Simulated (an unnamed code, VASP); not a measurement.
## One calculation of ZnGe3, two programs

```xyz
4
Lattice="4.2892 0.0238 -0.0311 0.0238 4.2856 -0.0045 -0.0311 -0.0045 4.3100" Properties=species:S:1:pos:R:3 pbc="T T T"
Zn    0.0188    0.0042    0.0351
Ge    4.2532    2.1444    2.1468
Ge    2.1345    4.2823    2.1614
Ge    2.1861    2.1776   -0.0144
```

Alike in both runs: task single point; functional PBE; k mesh 4 × 4 × 4; occupations gaussian, width 0.1 eV; no spin polarisation.

|  | VASP | unnamed code |
| --- | --- | --- |
| version | VASP 6.6.1 | unnamed code |
| potentials or method | VASP PAW PBE potentials, release 64 (Zn, Ge_d), cutoff 520 eV | plane waves, PAW |
| valence electrons in the cell | 54 | 54 |

```csv
,VASP,unnamed code,unnamed code less VASP
pressure (GPa),-4.1,-4.1,-0.08
"traceless stress, the component that is largest in VASP (GPa)",0.58,0.58,-0.001
rms of the force components (eV/Å),0.012,0.012,0.0000
```

Atom by atom the forces differ by 0.001 eV/Å (rms over components). The functional is the same, so the differences come from potentials, cutoffs and numerics. The unnamed code's warnings: stress scf threshold loose.

The k mesh is coarse, so the values compare programs but aren't converged.
